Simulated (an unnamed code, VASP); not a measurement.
**AsHF in VASP and in the unnamed code**

INCAR

```
PREC = Accurate ; ENCUT = 600
EDIFF = 1E-7 ; ISMEAR = 0
SIGMA = 0.1 ; LREAL = F
LASPH = T ; NELM = 120
ALGO = Normal ; ISIF = 3
LWAVE = F ; LCHARG = F
GGA = PE ; IBRION = 2
NSW = 90 ; EDIFFG = -0.04
GGA_COMPAT = F ; NELMIN = 4
```

KPOINTS

```
regular mesh
0
Gamma
  4 4 6
```

File POSCAR:

```
AsHF
1.0
    4.0601734500      0.0000000000      0.0000000000
    0.0000000000      4.0601734500      0.0000000000
    0.0000000000      0.0000000000      3.1713609800
H As F
1 1 1
Direct
    0.5000000000      0.5000000000      0.5000000000
    0.5000000000      0.5000000000      0.0000000000
    0.0000000000      0.0000000000      0.5000000000
```

Input for the unnamed code:

```yaml
crystal:
  lattice:
    - [4.06017345, 0.0, 0.0]
    - [0.0, 4.06017345, 0.0]
    - [0.0, 0.0, 3.17136098]
  atoms:
    - { symbol: H, position: [0.5, 0.5, 0.5] }
    - { symbol: As, position: [0.5, 0.5, 0.0] }
    - { symbol: F, position: [0.0, 0.0, 0.5] }
basis:
  ecutwfc: 420
kpoints:
  mp_grid: { grid: [4, 4, 6] }
hamiltonian:
  xc: pbe
scf:
  occupations: { method: gaussian, width: 0.1 }
  lower_state_search: "off"
output:
  forces: true
  stress: true
  eigenvalues: true
relax:
  adjacent_minimum: "off"
  f_tol: 0.04
  max_steps: 70
  cell: { stress_tol: 0.4 }
```

Alike in both runs: task relaxation of cell and atoms; functional PBE; k mesh 4 × 4 × 6; occupations gaussian, width 0.1 eV; no spin polarisation.

|  | VASP | unnamed code |
| --- | --- | --- |
| version | VASP 6.6.1 | unnamed code |
| potentials or method | VASP PAW PBE potentials, release 64 (H, As, F), cutoff 600 eV | scalar-relativistic, plane waves, PAW |
| valence electrons in the cell | 13 | 23 |

```csv
,VASP,unnamed code,unnamed code less VASP
"gap on the k mesh at the Fermi level, each at its own relaxed structure (eV)",none,none,-
relaxed volume (Å³/atom),10.83,10.95,+0.119
relaxed length of the cell vector where the two differ most in proportion (Å),3.097,3.113,+0.0162
```

A gap of «none» marks a metal or a gap that the smearing closes. VASP's potentials hold 13 valence electrons a cell and the unnamed code's 23, so a difference there can come from the potentials and not from the codes.

The k mesh is coarse, so the values compare programs but aren't converged. Noted on VASP's run: the volume moved by over 15 %.

Wall times: PBE cell relaxation in the unnamed code, 6.5 s on one thread of Intel Xeon 6975P-C (Granite Rapids). The hosts were shared with other jobs. The unnamed code was a development build.
